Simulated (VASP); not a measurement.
# AlNi in VASP: further runs

Runs on AlNi. Level: PBEsol. Tasks: single point.

Everything below comes from runs of VASP 6.6.1. Logs are shortened: lines on timing, memory, paths and dates and some standing lists are left out, and cuts for length are marked.

## 1. The cell of the first run

The cell holds a slab with vacuum, 10 atoms: a = 4.048 Å, b = 4.048 Å, c = 22.436 Å, α = 90.00°, β = 90.00°, γ = 120.00°.

## 2. Single point, PBEsol (atoms taken out)

INCAR

```
ALGO = Normal
DIPOL = 0.5 0.5 0.500
EDIFF = 1E-6
ENCUT = 520
GGA = PS
IDIPOL = 3
ISIF = 2
ISMEAR = 0
LASPH = T
LCHARG = F
LDIPOL = T
LREAL = F
LWAVE = F
NBANDS = 44
NELM = 100
PREC = Accurate
SIGMA = 0.1
```

KPOINTS

```
k-points
0
Gamma
  9 9 1
```

POSCAR

```
AlNi
1.0
    4.0477133414      0.0000000000      0.0000000000
   -2.0238566707      3.5054225809      0.0000000000
    0.0000000000      0.0000000000     22.4361242336
Ni Al
5 5
Direct
    0.3333333333      0.6666666667      0.3342823351
    0.0000000000      0.0000000000      0.4079346306
    0.6666666667      0.3333333333      0.4815869261
    0.3333333333      0.6666666667      0.5552392216
    0.0000000000      0.0000000000      0.6288915171
    0.6666666667      0.3333333333      0.3711084829
    0.3333333333      0.6666666667      0.4447607784
    0.0000000000      0.0000000000      0.5184130739
    0.6666666667      0.3333333333      0.5920653694
    0.3333333333      0.6666666667      0.6657176649
```

Potentials or basis: VASP PAW PBE potentials, release 64 (Ni, Al).

Command:

```
cat potpaw_PBE.64/Ni/POTCAR potpaw_PBE.64/Al/POTCAR > POTCAR
mpirun -np 1 vasp_std > vasp.out
```

OUTCAR:

```text
EDIFF = 1E-6
   ENCUT = 520
   GGA = PS
   ISIF = 2
   ISMEAR = 0
   LASPH = T
   LREAL = F
   NELM = 100
   PREC = Accurate

 ion  position               nearest neighbor table
   1  0.333  0.667  0.334-   6 2.48   6 2.48   6 2.48   7 2.48   2 2.86   2 2.86   2 2.86
   2  0.000  0.000  0.408-   6 2.48   6 2.48   6 2.48   7 2.48   7 2.48   7 2.48   8 2.48   3 2.86
                             1 2.86   3 2.86   1 2.86   3 2.86   1 2.86
   3  0.667  0.333  0.482-   6 2.48   7 2.48   7 2.48   7 2.48   8 2.48   8 2.48   8 2.48   9 2.48
                             4 2.86   2 2.86   4 2.86   2 2.86   2 2.86   4 2.86
   4  0.333  0.667  0.555-   7 2.48   8 2.48   8 2.48   8 2.48   9 2.48   9 2.48   9 2.48  10 2.48
                             3 2.86   5 2.86   3 2.86   5 2.86   5 2.86   3 2.86
   5  0.000  0.000  0.629-   8 2.48   9 2.48   9 2.48   9 2.48  10 2.48  10 2.48  10 2.48   4 2.86
                             4 2.86   4 2.86
   6  0.667  0.333  0.371-   3 2.48   2 2.48   2 2.48   2 2.48   1 2.48   1 2.48   1 2.48   7 2.86
                             7 2.86   7 2.86
   7  0.333  0.667  0.445-   4 2.48   3 2.48   3 2.48   3 2.48   2 2.48   2 2.48   2 2.48   1 2.48
                             8 2.86   6 2.86   6 2.86   8 2.86   8 2.86   6 2.86
   8  0.000  0.000  0.518-   5 2.48   4 2.48   4 2.48   4 2.48   3 2.48   3 2.48   3 2.48   2 2.48
                             7 2.86   9 2.86   9 2.86   7 2.86   7 2.86   9 2.86
   9  0.667  0.333  0.592-   5 2.48   5 2.48   5 2.48   4 2.48   4 2.48   4 2.48   3 2.48   8 2.86
                            10 2.86  10 2.86   8 2.86   8 2.86  10 2.86
  10  0.333  0.667  0.666-   5 2.48   5 2.48   5 2.48   4 2.48   9 2.86   9 2.86   9 2.86

  LATTYP: Found a hexagonal cell.
 ALAT       =     4.0477133414
 C/A-ratio  =     5.5429133294

  Lattice vectors:

 A1 = (   4.0477133414,   0.0000000000,   0.0000000000)
 A2 = (  -2.0238566707,   3.5054225809,   0.0000000000)
 A3 = (   0.0000000000,   0.0000000000,  22.4361242336)

Analysis of symmetry for initial positions (statically):
=====================================================================
 Subroutine PRICEL returns:
 Original cell was already a primitive cell.

 Routine SETGRP: Setting up the symmetry group for a
 hexagonal supercell.

 Subroutine GETGRP returns: Found  6 space group operations
 (whereof  6 operations were pure point group operations)
 out of a pool of 24 trial point group operations.

The static configuration has the point symmetry C_3v.

Analysis of symmetry for dynamics (positions and initial velocities):
=====================================================================
 Subroutine PRICEL returns:
 Original cell was already a primitive cell.

 Routine SETGRP: Setting up the symmetry group for a
 hexagonal supercell.

 Subroutine GETGRP returns: Found  6 space group operations
 (whereof  6 operations were pure point group operations)
 out of a pool of 24 trial point group operations.

The dynamic configuration has the point symmetry C_3v.

 Subroutine INISYM returns: Found  6 space group operations
 (whereof  6 operations are pure point group operations),
 and found     1 'primitive' translations

----------------------------------------------------------------------------------------

                                     Primitive cell

  volume of cell :     318.3449

  direct lattice vectors                    reciprocal lattice vectors
     4.047713341  0.000000000  0.000000000     0.247053068  0.142636155  0.000000000
    -2.023856671  3.505422581  0.000000000     0.000000000  0.285272311  0.000000000
     0.000000000  0.000000000 22.436124234     0.000000000  0.000000000  0.044570978

  length of vectors
     4.047713341  4.047713341 22.436124234     0.285272311  0.285272311  0.044570978

  position of ions in fractional coordinates (direct lattice)
     0.333333333  0.666666667  0.334282335
     0.000000000  0.000000000  0.407934631
     0.666666667  0.333333333  0.481586926
     0.333333333  0.666666667  0.555239222
     0.000000000  0.000000000  0.628891517
     0.666666667  0.333333333  0.371108483
     0.333333333  0.666666667  0.444760778
     0.000000000  0.000000000  0.518413074
     0.666666667  0.333333333  0.592065369
     0.333333333  0.666666667  0.665717665

  ion indices of the primitive-cell ions
   primitive index   ion index
                 1           1
                 2           2
                 3           3
                 4           4
                 5           5
                 6           6
                 7           7
                 8           8
                 9           9
                10          10

[... 27 lines left out ...]
            Coordinates               Weight
  0.000000  0.000000  0.000000      1.000000
  0.111111  0.000000  0.000000      6.000000
  0.222222  0.000000  0.000000      6.000000
  0.333333 -0.000000  0.000000      6.000000
  0.444444  0.000000  0.000000      6.000000
  0.111111  0.111111  0.000000      6.000000
  0.222222  0.111111  0.000000     12.000000
  0.333333  0.111111  0.000000     12.000000
  0.444444  0.111111  0.000000      6.000000
  0.222222  0.222222  0.000000      6.000000
  0.333333  0.222222  0.000000     12.000000
  0.333333  0.333333  0.000000      2.000000
   k-points           NKPTS =     12   k-points in BZ     NKDIM =     12   number of bands    NBANDS=     44
   number of dos      NEDOS =    301   number of ions     NIONS =     10
   total plane-waves  NPLWV = 151200
   dimension x,y,z NGX =    30 NGY =   30 NGZ =  168
   dimension x,y,z NGXF=    60 NGYF=   60 NGZF=  336
   ions per type =               5   5
   NGX,Y,Z   is equivalent  to a cutoff of  12.32, 12.32, 12.45 a.u.
   NGXF,Y,Z  is equivalent  to a cutoff of  24.64, 24.64, 24.90 a.u.
 SYSTEM =  unknown system
   PREC   = accura    normal or accurate (medium, high low for compatibility)
   ISTART =      0    job   : 0-new  1-cont  2-samecut
   ICHARG =      2    charge: 1-file 2-atom 10-const
   ISPIN  =      1    spin polarized calculation?
   LNONCOLLINEAR =      F non collinear calculations
   LSORBIT =      F    spin-orbit coupling
   LASPH  =      T    aspherical Exc in radial PAW
   ENCUT  =  520.0 eV  38.22 Ry    6.18 a.u.   7.53  7.53 41.72*2*pi/ulx,y,z
   NELM   =    100;   NELMIN=  2; NELMDL= -5     # of ELM steps
   EDIFF  = 0.1E-05   stopping-criterion for ELM
   LREAL  =      F    real-space projection
   EDIFFG = 0.1E-04   stopping-criterion for IOM
   NSW    =      0    number of steps for IOM
   IBRION =     -1    ionic relax: 0-MD 1-quasi-New 2-CG
   NFREE  =      0    steps in history (QN), initial steepest desc. (CG)
   ISIF   =      2    stress and relaxation
   ISYM   =      2    0-nonsym 1-usesym 2-fastsym
   POTIM  = 0.5000    time-step for ionic-motion
   TEBEG  =    0.0;   TEEND  =   0.0 temperature during run
   PSTRESS=    0.0 pullay stress
   NELECT =      65.0000    total number of electrons
   NUPDOWN=      -1.0000    fix difference up-down
   EMIN   =  10.00;   EMAX   =-10.00  energy-range for DOS
   EFERMI =   0.00;   METHOD = LEGACY
   ISMEAR =     0;   SIGMA  =   0.10  broadening in eV -4-tet -1-fermi 0-gaus
   EFERMI_NEDOS =   21; number of points for ismear=-14 and -15
   IALGO  =     38    algorithm
   IMIX   =      4    mixing-type and parameters
     AMIX     =   0.40;   BMIX     =  1.00
     AMIX_MAG =   1.60;   BMIX_MAG =  1.00
  volume/ion in A,a.u.               =      31.83       214.83
  Fermi-wavevector in a.u.,A,eV,Ry     =   0.964006  1.821708 12.644010  0.929309
  Thomas-Fermi vector in A             =   2.093601
   LORBIT       =      0    0 simple, 1 ext, 2 COOP (PROOUT), +10 PAW based schemes
   GGA     = PS    functional components
   LHFCALC =     F    Hartree Fock is set to
   AEXX    =    0.0000 exact exchange contribution
   IVDW    =     0    specifies the selected vdW correction
   LEPSILON=     F    determine dielectric tensor
   LRPA    =     F    only Hartree local field effects (RPA)
 non-spin polarized calculation
 Gauss-broadening in eV      SIGMA  =   0.10
  energy-cutoff  :      520.00
  volume of cell :      318.34
 maximum number of plane-waves:      8633
 NGX is ok and might be reduce to    30

 dipolmoment           0.000000      0.000000     -0.002422 electrons x Angstroem

 number of electron      64.9999948 magnetization

 dipolmoment           0.000000      0.000000      0.012331 electrons x Angstroem

 Free energy of the ion-electron system (eV)
  ---------------------------------------------------
  ext. energy  EPLUGINS =         0.00000000
  ---------------------------------------------------
  free energy    TOTEN  =       -53.60844139 eV

  energy without entropy =      -53.58056953  energy(sigma->0) =      -53.59450546

 E-fermi :   0.9662     XC(G=0):  -5.5448

 val. band max:        0.9325613031   @ k =   0.1111   0.1111   0.0000
 cond. band min:       0.9734912288   @ k =   0.4444   0.1111   0.0000
 fundamental gap:      0.0409299256
 Fermi energy:         0.9661794899

 k-point     1 :       0.0000    0.0000    0.0000
  band No.  band energies     occupation
      1      -9.7535      2.00000
      2      -8.2904      2.00000
      3      -6.2837      2.00000
      4      -4.2639      2.00000
      5      -2.9766      2.00000
      6      -2.9766      2.00000
[... 553 lines left out ...]
     43       7.0892      0.00000
     44       7.3691      0.00000

------------------------ aborting loop because EDIFF is reached ----------------------------------------

 vacuum level on the upper side and lower side of the slab       (xc-potential included)        -0.119        -0.256

  FORCE on cell =-STRESS in cart. coord.  units (eV):
  Direction    XX          YY          ZZ          XY          YZ          ZX
  --------------------------------------------------------------------------------------
  -------------------------------------------------------------------------------------
  Total       -5.5990602     -5.5990602     -2.5181557      0.0000000      0.0000000      0.0000000
  in kB      -28.1791413    -28.1791413    -12.6734601      0.0000000      0.0000000      0.0000000
  external PRESSURE =     -23.0105809 kB  Pullay stress =       0.0000000 kB

 VOLUME and BASIS-vectors are now :
 -----------------------------------------------------------------------------
  energy-cutoff  :      520.00
  volume of cell :      318.34
      direct lattice vectors                 reciprocal lattice vectors
     4.047713341  0.000000000  0.000000000     0.247053068  0.142636155  0.000000000
    -2.023856671  3.505422581  0.000000000     0.000000000  0.285272311  0.000000000
     0.000000000  0.000000000 22.436124234     0.000000000  0.000000000  0.044570978

 POSITION                                       TOTAL-FORCE (eV/Angst)
 -----------------------------------------------------------------------------------
     -0.00000      2.33695      7.50000        -0.000000      0.000000      1.511967
      0.00000      0.00000      9.15247         0.000000      0.000000     -0.478321
      2.02386      1.16847     10.80494         0.000000     -0.000000     -0.116114
     -0.00000      2.33695     12.45742         0.000000      0.000000      0.068855
      0.00000      0.00000     14.10989         0.000000     -0.000000     -0.377102
      2.02386      1.16847      8.32624        -0.000000     -0.000000     -0.676926
     -0.00000      2.33695      9.97871         0.000000     -0.000000     -0.325863
      0.00000      0.00000     11.63118         0.000000     -0.000000      0.003850
      2.02386      1.16847     13.28365        -0.000000     -0.000000      0.447246
     -0.00000      2.33695     14.93612        -0.000000     -0.000000     -0.057593
 -----------------------------------------------------------------------------------
    total drift:                                0.000000     -0.000000      0.000110

  FREE ENERGIE OF THE ION-ELECTRON SYSTEM (eV)
  ---------------------------------------------------
  free  energy   TOTEN  =       -53.6084413941 eV

  energy  without entropy=      -53.5805695321  energy(sigma->0) =      -53.59450546

 vacuum level on the upper side and lower side of the slab         5.298         5.158
```

It took 3.9 min on 1 thread of AMD EPYC 9R45 (Zen 5), shared host; peak memory 0.4 GiB.

What came out:

```
Free energy            : -53.6084 eV
Largest force          : 1.512 eV/Å
Band gap on the k mesh : zero (an odd number of electrons rules out a gap without spin polarisation)
```

Forces on the atoms (eV/Å):
```
Ni   0.000  0.000  1.512
Ni   0.000  0.000 -0.478
Ni   0.000  0.000 -0.116
Ni   0.000  0.000  0.069
Ni   0.000  0.000 -0.377
Al   0.000  0.000 -0.677
Al   0.000  0.000 -0.326
Al   0.000  0.000  0.004
Al   0.000  0.000  0.447
Al   0.000  0.000 -0.058
```

Levels at points of the mesh, in eV from the Fermi level:
```csv
k point,band 29,band 30,band 31,band 32,band 33,band 34,band 35,band 36,band 37,band 38
"(0.00, 0.00, 0.00)",-0.83,-0.73,1.48,2.07,2.07,2.36,2.36,3.09,3.09,3.19
```

Caveat: the cell differs from its parent crystal (atoms taken out); the PAW data sets were made with another functional, which shifts forces and pressure a little. Spin polarisation is off, so any magnetic state and its effect on volume and gap are missing.

## 3. Single point, PBEsol

INCAR

```
SYSTEM = AlNi
PREC = Accurate
ENCUT = 520
EDIFF = 1E-7
ISMEAR = 0
SIGMA = 0.1
LREAL = .False.
LASPH = .True.
NELM = 80
ALGO = Normal
ISIF = 2
LWAVE = .False.
LCHARG = .False.
LDIPOL = .True.
IDIPOL = 3
DIPOL = 0.5 0.5 0.500
GGA = PS
NBANDS = 58
```

KPOINTS

```
Automatic mesh
0
Gamma
  9 9 1
  0 0 0
```

POSCAR

```
AlNi
1.0
    4.0477133414      0.0000000000      0.0000000000
   -2.0238566707      3.5054225809      0.0000000000
    0.0000000000      0.0000000000     25.7410683374
Ni Al
7 7
Direct
    0.3333333333      0.6666666667      0.2913631984
    0.0000000000      0.0000000000      0.3555591373
    0.6666666667      0.3333333333      0.4197550763
    0.3333333333      0.6666666667      0.4839510153
    0.0000000000      0.0000000000      0.5481469542
    0.6666666667      0.3333333333      0.6123428932
    0.3333333333      0.6666666667      0.6765388322
    0.6666666667      0.3333333333      0.3234611678
    0.3333333333      0.6666666667      0.3876571068
    0.0000000000      0.0000000000      0.4518530458
    0.6666666667      0.3333333333      0.5160489847
    0.3333333333      0.6666666667      0.5802449237
    0.0000000000      0.0000000000      0.6444408627
    0.6666666667      0.3333333333      0.7086368016
```

Potentials or basis: VASP PAW PBE potentials, release 64 (Ni, Al).

Command:

```
cat potpaw_PBE.64/Ni/POTCAR potpaw_PBE.64/Al/POTCAR > POTCAR
mpirun -np 1 vasp_std > vasp.out
```

Wall time 7.7 min (1 thread of AMD EPYC 9R45 (Zen 5), shared host); peak memory 0.47 GiB.

It converged, with:

| Property | Result |
| --- | --- |
| Free energy | -76.7911 eV |
| Largest force | 1.513 eV/Å |
| Band gap on the k mesh | zero (an odd number of electrons rules out a gap without spin polarisation) |

Forces in eV/Å, atoms in the order of the input:
```
Ni   0.000  0.000  1.513
Ni   0.000  0.000 -0.368
Ni   0.000  0.000 -0.074
Ni   0.000  0.000 -0.055
Ni   0.000  0.000  0.034
Ni   0.000  0.000  0.033
Ni   0.000  0.000 -0.407
Al   0.000  0.000 -0.598
Al   0.000  0.000 -0.381
Al   0.000  0.000 -0.050
Al   0.000  0.000  0.003
Al   0.000  0.000  0.073
Al   0.000  0.000  0.510
Al   0.000  0.000 -0.233
```

Levels at points of the mesh, in eV from the Fermi level:
```tsv
k point	band 44	band 45	band 46	band 47	band 48	band 49
(0.00, 0.00, 0.00)	1.96	1.96	2.07	2.07	2.35	2.35
```

Caveat: the PAW data sets were made with another functional, which shifts forces and pressure a little. Spin polarisation is off, so any magnetic state and its effect on volume and gap are missing.

## 4. Single point, PBEsol

INCAR

```
ALGO = Normal
DIPOL = 0.5 0.5 0.500
EDIFF = 1E-7
ENCUT = 520
GGA = PS
IDIPOL = 3
ISIF = 2
ISMEAR = 0
LASPH = T
LCHARG = F
LDIPOL = T
LREAL = F
LWAVE = F
NBANDS = 58
NELM = 80
PREC = Accurate
SIGMA = 0.1
```

KPOINTS

```
k-points
0
Gamma
  9 9 1
```

POSCAR

```
AlNi
1.0
    4.0477133414      0.0000000000      0.0000000000
   -2.0238566707      3.5054225809      0.0000000000
    0.0000000000      0.0000000000     25.7410683374
Ni Al
7 7
Direct
    0.3333333333      0.6666666667      0.3018412474
    0.0000000000      0.0000000000      0.3531105542
    0.6666666667      0.3333333333      0.4194142634
    0.3333333333      0.6666666667      0.4838139637
    0.0000000000      0.0000000000      0.5485438078
    0.6666666667      0.3333333333      0.6111796721
    0.3333333333      0.6666666667      0.6730150408
    0.6666666667      0.3333333333      0.3208793456
    0.3333333333      0.6666666667      0.3895739149
    0.0000000000      0.0000000000      0.4512961292
    0.6666666667      0.3333333333      0.5154125781
    0.3333333333      0.6666666667      0.5794563608
    0.0000000000      0.0000000000      0.6470125786
    0.6666666667      0.3333333333      0.7054505433
```

Command:

```
cat potpaw_PBE.64/Ni/POTCAR potpaw_PBE.64/Al/POTCAR > POTCAR
mpirun -np 1 vasp_std > vasp.out
```

It took 7.2 min on 1 thread of AMD EPYC 9R45 (Zen 5), shared host; peak memory 0.47 GiB.

Results (log left out):

| Property | Result |
| --- | --- |
| Free energy | -77.0737 eV |
| Largest force | 0.042 eV/Å |
| Band gap on the k mesh | zero (an odd number of electrons rules out a gap without spin polarisation) |

Forces in eV/Å, atoms in the order of the input:
```
Ni   0.000  0.000 -0.042
Ni   0.000  0.000  0.004
Ni   0.000  0.000  0.002
Ni   0.000  0.000  0.008
Ni   0.000  0.000  0.000
Ni   0.000  0.000 -0.009
Ni   0.000  0.000  0.017
Al   0.000  0.000  0.011
Al   0.000  0.000  0.008
Al   0.000  0.000  0.002
Al   0.000  0.000 -0.002
Al   0.000  0.000 -0.001
Al   0.000  0.000 -0.002
Al   0.000  0.000  0.002
```

Levels at points of the mesh, in eV from the Fermi level:
| k point | band 44 | band 45 | band 46 | band 47 | band 48 | band 49 |
| --- | --- | --- | --- | --- | --- | --- |
| (0.00, 0.00, 0.00) | 1.94 | 1.98 | 2.03 | 2.03 | 2.34 | 2.34 |

Caveat: the PAW data sets were made with another functional, which shifts forces and pressure a little. Spin polarisation is off, so any magnetic state and its effect on volume and gap are missing.

(Part 1 of 2 ends here.)

The gap in the log of VASP goes by the Fermi energy; the results here count the filled bands.